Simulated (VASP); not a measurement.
# WSe2 in VASP: single point with LDA

Aim: the single point of WSe2 with LDA.

Everything below comes from runs of VASP 6.6.1. Logs are shortened: lines on timing, memory, paths and dates and some standing lists are left out, and cuts for length are marked.

### Step 1. The cell of the first run

The cell holds a slab with vacuum, 6 atoms: a = 3.249 Å, b = 3.249 Å, c = 23.628 Å, α = 90.00°, β = 90.00°, γ = 120.00°.

### Step 2. Single point, LDA (atoms displaced along a vibrational mode)

INCAR

```
SYSTEM = WSe2
PREC = Accurate
ENCUT = 520
EDIFF = 1E-7
ISMEAR = 0
SIGMA = 0.05
LREAL = .FALSE.
LASPH = .TRUE.
NELM = 100
ALGO = Normal
ISIF = 2
LWAVE = .FALSE.
LCHARG = .FALSE.
NBANDS = 35
```

KPOINTS

```
Automatic mesh
0
G
  9 9 2
  0 0 0
```

POSCAR

```
WSe2
1.0
    3.2486079436      0.0000000000      0.0000000000
   -1.6243039718      2.8133770061      0.0000000000
    0.0000000000      0.0000000000     23.6283233151
W Se
2 4
Direct
    0.6562396729      0.3333333333      0.1354666708
    0.3333187858      0.6666666667      0.8645333292
    0.3456462996      0.6666666667      0.2058884835
    0.6666717329      0.3333333333      0.9351101390
    0.3453104596      0.6666666667      0.0648898610
    0.6666788226      0.3333333333      0.7941115165
```

Potentials or basis: VASP PAW LDA potentials, release 64 (W_sv, Se).

On the command line:

```sh
cat potpaw_LDA.64/W_sv/POTCAR potpaw_LDA.64/Se/POTCAR > POTCAR
mpirun -np 1 vasp_std > vasp.out
```

OUTCAR:

```text
SYSTEM = WSe2
   PREC = Accurate
   ENCUT = 520
   EDIFF = 1E-7
   ISMEAR = 0
   LREAL = .FALSE.
   LASPH = .TRUE.
   NELM = 100
   ISIF = 2

 ion  position               nearest neighbor table
   1  0.656  0.333  0.135-   3 2.46   5 2.46   3 2.51   5 2.51   3 2.56   5 2.56
   2  0.333  0.667  0.865-   6 2.51   6 2.51   6 2.51   4 2.51   4 2.51   4 2.51
   3  0.346  0.667  0.206-   1 2.46   1 2.51   1 2.56
   4  0.667  0.333  0.935-   2 2.51   2 2.51   2 2.51
   5  0.345  0.667  0.065-   1 2.46   1 2.51   1 2.56
   6  0.667  0.333  0.794-   2 2.51   2 2.51   2 2.51

  LATTYP: Found a hexagonal cell.
 ALAT       =     3.2486079436
 C/A-ratio  =     7.2733686937

  Lattice vectors:

 A1 = (   3.2486079436,   0.0000000000,   0.0000000000)
 A2 = (  -1.6243039718,   2.8133770061,   0.0000000000)
 A3 = (   0.0000000000,   0.0000000000,  23.6283233151)

Analysis of symmetry for initial positions (statically):
=====================================================================
 Subroutine PRICEL returns:
 Original cell was already a primitive cell.

 Routine SETGRP: Setting up the symmetry group for a
 hexagonal supercell.

 Subroutine GETGRP returns: Found  1 space group operations
 (whereof  1 operations were pure point group operations)
 out of a pool of 24 trial point group operations.

The static configuration has the point symmetry C_1 .

Analysis of symmetry for dynamics (positions and initial velocities):
=====================================================================
 Subroutine PRICEL returns:
 Original cell was already a primitive cell.

 Routine SETGRP: Setting up the symmetry group for a
 hexagonal supercell.

 Subroutine GETGRP returns: Found  1 space group operations
 (whereof  1 operations were pure point group operations)
 out of a pool of 24 trial point group operations.

The dynamic configuration has the point symmetry C_1 .

 Subroutine INISYM returns: Found  1 space group operations
 (whereof  1 operations are pure point group operations),
 and found     1 'primitive' translations

----------------------------------------------------------------------------------------

                                     Primitive cell

  volume of cell :     215.9525

  direct lattice vectors                    reciprocal lattice vectors
     3.248607944  0.000000000  0.000000000     0.307824156  0.177722360  0.000000000
    -1.624303972  2.813377006  0.000000000     0.000000000  0.355444719  0.000000000
     0.000000000  0.000000000 23.628323315     0.000000000  0.000000000  0.042322089

  length of vectors
     3.248607944  3.248607944 23.628323315     0.355444719  0.355444719  0.042322089

  position of ions in fractional coordinates (direct lattice)
     0.656239673  0.333333333  0.135466671
     0.333318786  0.666666667  0.864533329
     0.345646300  0.666666667  0.205888483
     0.666671733  0.333333333  0.935110139
     0.345310460  0.666666667  0.064889861
     0.666678823  0.333333333  0.794111517

  ion indices of the primitive-cell ions
   primitive index   ion index
                 1           1
                 2           2
                 3           3
                 4           4
                 5           5
                 6           6

----------------------------------------------------------------------------------------

 KPOINTS: Automatic mesh

Automatic generation of k-mesh.
 Grid dimensions read from file:
 generate k-points for:    9    9    2

 Generating k-lattice:

  Cartesian coordinates                     Fractional coordinates (reciprocal lattice)
     0.034202684  0.019746929  0.000000000     0.111111111 -0.000000000  0.000000000
     0.000000000  0.039493858  0.000000000     0.000000000  0.111111111  0.000000000
     0.000000000  0.000000000  0.021161044     0.000000000  0.000000000  0.500000000

  Length of vectors
     0.039493858  0.039493858  0.021161044

  Shift w.r.t. Gamma in fractional coordinates (k-lattice)
     0.000000000  0.000000000  0.000000000

 Subroutine IBZKPT returns following result:
 ===========================================

 Found     82 irreducible k-points:

 Following reciprocal coordinates:
            Coordinates               Weight
  0.000000  0.000000  0.000000      1.000000
  0.111111  0.000000  0.000000      2.000000
  0.000000  0.111111  0.000000      2.000000
 -0.111111  0.111111  0.000000      2.000000
  0.222222  0.000000  0.000000      2.000000
  0.000000  0.222222  0.000000      2.000000
[... 16 lines left out ...]
  0.333333  0.111111  0.000000      2.000000
 -0.111111  0.444444  0.000000      2.000000
 [... further k-points ...]
   k-points           NKPTS =     82   k-points in BZ     NKDIM =     82   number of bands    NBANDS=     35
   number of dos      NEDOS =    301   number of ions     NIONS =      6
   total plane-waves  NPLWV = 103680
   dimension x,y,z NGX =    24 NGY =   24 NGZ =  180
   dimension x,y,z NGXF=    48 NGYF=   48 NGZF=  360
   ions per type =               2   4
   NGX,Y,Z   is equivalent  to a cutoff of  12.28, 12.28, 12.66 a.u.
   NGXF,Y,Z  is equivalent  to a cutoff of  24.56, 24.56, 25.33 a.u.
 SYSTEM =  WSe2
   PREC   = accura    normal or accurate (medium, high low for compatibility)
   ISTART =      0    job   : 0-new  1-cont  2-samecut
   ICHARG =      2    charge: 1-file 2-atom 10-const
   ISPIN  =      1    spin polarized calculation?
   LNONCOLLINEAR =      F non collinear calculations
   LSORBIT =      F    spin-orbit coupling
   LASPH  =      T    aspherical Exc in radial PAW
   ENCUT  =  520.0 eV  38.22 Ry    6.18 a.u.   6.04  6.04 43.93*2*pi/ulx,y,z
   NELM   =    100;   NELMIN=  2; NELMDL= -5     # of ELM steps
   EDIFF  = 0.1E-06   stopping-criterion for ELM
   LREAL  =      F    real-space projection
   EDIFFG = 0.1E-05   stopping-criterion for IOM
   NSW    =      0    number of steps for IOM
   IBRION =     -1    ionic relax: 0-MD 1-quasi-New 2-CG
   NFREE  =      0    steps in history (QN), initial steepest desc. (CG)
   ISIF   =      2    stress and relaxation
   ISYM   =      2    0-nonsym 1-usesym 2-fastsym
   POTIM  = 0.5000    time-step for ionic-motion
   TEBEG  =    0.0;   TEEND  =   0.0 temperature during run
   PSTRESS=    0.0 pullay stress
   NELECT =      52.0000    total number of electrons
   NUPDOWN=      -1.0000    fix difference up-down
   EMIN   =  10.00;   EMAX   =-10.00  energy-range for DOS
   EFERMI =   0.00;   METHOD = LEGACY
   ISMEAR =     0;   SIGMA  =   0.05  broadening in eV -4-tet -1-fermi 0-gaus
   EFERMI_NEDOS =   21; number of points for ismear=-14 and -15
   IALGO  =     38    algorithm
   IMIX   =      4    mixing-type and parameters
     AMIX     =   0.40;   BMIX     =  1.00
     AMIX_MAG =   1.60;   BMIX_MAG =  1.00
  volume/ion in A,a.u.               =      35.99       242.89
  Fermi-wavevector in a.u.,A,eV,Ry     =   1.018490  1.924666 14.113608  1.037321
  Thomas-Fermi vector in A             =   2.151950
   LORBIT       =      0    0 simple, 1 ext, 2 COOP (PROOUT), +10 PAW based schemes
   GGA     = CA    functional components
   LHFCALC =     F    Hartree Fock is set to
   AEXX    =    0.0000 exact exchange contribution
   IVDW    =     0    specifies the selected vdW correction
   LEPSILON=     F    determine dielectric tensor
   LRPA    =     F    only Hartree local field effects (RPA)
 non-spin polarized calculation
 Gauss-broadening in eV      SIGMA  =   0.05
  energy-cutoff  :      520.00
  volume of cell :      215.95
 maximum number of plane-waves:      5916
   NGX = 13   NGY = 13   NGZ = 87

 number of electron      52.0000000 magnetization

 Free energy of the ion-electron system (eV)
  ---------------------------------------------------
  ext. energy  EPLUGINS =         0.00000000
  ---------------------------------------------------
  free energy    TOTEN  =       -48.31831524 eV

  energy without entropy =      -48.31831524  energy(sigma->0) =      -48.31831524

 E-fermi :   1.5678     XC(G=0):  -6.5301

 val. band max:        1.1365521033   @ k =   0.0000   0.0000   0.0000
 cond. band min:       2.4786115271   @ k =   0.2222   0.1111   0.0000
 fundamental gap:      1.3420594238
 Fermi energy:         1.5677731521

 k-point     1 :       0.0000    0.0000    0.0000
  band No.  band energies     occupation
      1     -72.5064      2.00000
      2     -72.5031      2.00000
      3     -37.0575      2.00000
      4     -37.0562      2.00000
      5     -36.8884      2.00000
      6     -36.8796      2.00000
[... 27 lines left out ...]
     34       4.4700      0.00000
     35       5.5795      0.00000

 k-point     2 :       0.1111    0.0000    0.0000
  band No.  band energies     occupation
      1     -72.5049      2.00000
      2     -72.5016      2.00000
      3     -37.0514      2.00000
      4     -37.0499      2.00000
      5     -36.9123      2.00000
      6     -36.9027      2.00000
[... 27 lines left out ...]
     34       4.7117      0.00000
     35       6.0140      0.00000

 k-point     3 :       0.0000    0.1111    0.0000
  band No.  band energies     occupation
      1     -72.5049      2.00000
      2     -72.5016      2.00000
      3     -37.0512      2.00000
      4     -37.0499      2.00000
      5     -36.9148      2.00000
      6     -36.9123      2.00000
[... 27 lines left out ...]
     34       4.5705      0.00000
     35       6.0169      0.00000
[... 723 lines left out ...]
 k-point    23 :       0.3333    0.1111    0.0000
  band No.  band energies     occupation
      1     -72.4945      2.00000
      2     -72.4913      2.00000
      3     -37.1165      2.00000
      4     -37.0993      2.00000
      5     -37.0087      2.00000
      6     -37.0061      2.00000
[... 27 lines left out ...]
     34       5.5931      0.00000
     35       6.5985      0.00000

 k-point    24 :      -0.1111    0.4444    0.0000
  band No.  band energies     occupation
      1     -72.4945      2.00000
      2     -72.4912      2.00000
      3     -37.1197      2.00000
      4     -37.1165      2.00000
      5     -37.0070      2.00000
      6     -37.0061      2.00000
[... 27 lines left out ...]
     34       5.8581      0.00000
     35       6.5819      0.00000

 [... further k-points ...]

------------------------ aborting loop because EDIFF is reached ----------------------------------------

  FORCE on cell =-STRESS in cart. coord.  units (eV):
  Direction    XX          YY          ZZ          XY          YZ          ZX
  --------------------------------------------------------------------------------------
  -------------------------------------------------------------------------------------
  Total        0.5816149      0.5975840      0.8955316     -0.5864491      0.0022237     -0.0372046
  in kB        4.3150711      4.4335479      6.6440569     -4.3509369      0.0164982     -0.2760258
  external PRESSURE =       5.1308920 kB  Pullay stress =       0.0000000 kB

 VOLUME and BASIS-vectors are now :
 -----------------------------------------------------------------------------
  energy-cutoff  :      520.00
  volume of cell :      215.95
      direct lattice vectors                 reciprocal lattice vectors
     3.248607944  0.000000000  0.000000000     0.307824156  0.177722360  0.000000000
    -1.624303972  2.813377006  0.000000000     0.000000000  0.355444719  0.000000000
     0.000000000  0.000000000 23.628323315     0.000000000  0.000000000  0.042322089

 POSITION                                       TOTAL-FORCE (eV/Angst)
 -----------------------------------------------------------------------------------
      1.59043      0.93779      3.20085         1.433288     -0.032505     -0.002146
     -0.00005      1.87558     20.42747         0.002638     -0.000084     -0.000221
      0.04000      1.87558      4.86480        -0.727494      0.017089      0.170788
      1.62432      0.93779     22.09508        -0.000529      0.000217      0.104228
      0.03891      1.87558      1.53324        -0.706917      0.015247     -0.167613
      1.62434      0.93779     18.76352        -0.000987      0.000036     -0.105035
 -----------------------------------------------------------------------------------
    total drift:                               -0.000189      0.000007     -0.000340

  FREE ENERGIE OF THE ION-ELECTRON SYSTEM (eV)
  ---------------------------------------------------
  free  energy   TOTEN  =       -48.3183152415 eV

  energy  without entropy=      -48.3183152415  energy(sigma->0) =      -48.31831524
```

Wall time 24 min (1 thread of Intel Xeon 8259CL, shared host); peak memory 0.62 GiB.

Results:

- Free energy: -48.3183 eV
- Largest force: 1.434 eV/Å
- Band gap on the k mesh: 1.34 eV (least direct gap 1.68 eV)

Forces on the atoms (eV/Å):
```
W    1.433 -0.033 -0.002
W    0.003  0.000  0.000
Se  -0.727  0.017  0.171
Se  -0.001  0.000  0.104
Se  -0.707  0.015 -0.168
Se  -0.001  0.000 -0.105
```

Caveat: the cell differs from its parent crystal (atoms displaced along a vibrational mode); there is no dipole correction, which matters where the two faces differ; spin-orbit coupling is left out, which moves the levels of the heavy elements.
